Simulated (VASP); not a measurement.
A run of VASP 6.6.1 is set up as follows.

The input INCAR:

```
  ALGO = Normal
  EDIFF = 1E-6
  ENCUT = 520
  ISIF = 2
  ISMEAR = -1
  LASPH = True
  LCHARG = False
  LREAL = False
  LWAVE = False
  NBANDS = 20
  NELM = 100
  PREC = Accurate
  SIGMA = 0.02
```

File KPOINTS:

```
k-points
0
Gamma
  4 4 4
```

Contents of POSCAR:

```
SnSe2
1.0
    0.0000000000      3.4068553702      3.4068553702
    3.4068553702      0.0000000000      3.4068553702
    3.4068553702      3.4068553702      0.0000000000
Sn Se
1 2
Direct
    0.0000000000      0.0000000000      0.0000000000
    0.2500000000      0.2500000000      0.2500000000
    0.7500000000      0.7500000000      0.7500000000
```

Potentials or basis: VASP PAW LDA potentials, release 64 (Sn_d, Se).

Launch:

```console
$ cat potpaw_LDA.64/Sn_d/POTCAR potpaw_LDA.64/Se/POTCAR > POTCAR
$ mpirun -np 1 vasp_std > vasp.out
```

Question: What does it give for the band gap on the k mesh?

Answer: Zero (bands 13 and 14 overlap by 1.88 eV).

Question: What does it give for the pressure?

Answer: -2.4 GPa.

Caveat: the k points lie up to 0.40 Å⁻¹ apart, too coarse for converged energies and pressures of a metal; the structure was generated, so it needn't be the stable form of SnSe2; spin-orbit coupling is left out, which moves the levels of the heavy elements.

The LDA single point behind this (3 atoms in its input) took 9.9 s (wall time) on one MPI rank of AMD EPYC 7R13 (Zen 3). The host was shared, so the time is rough.
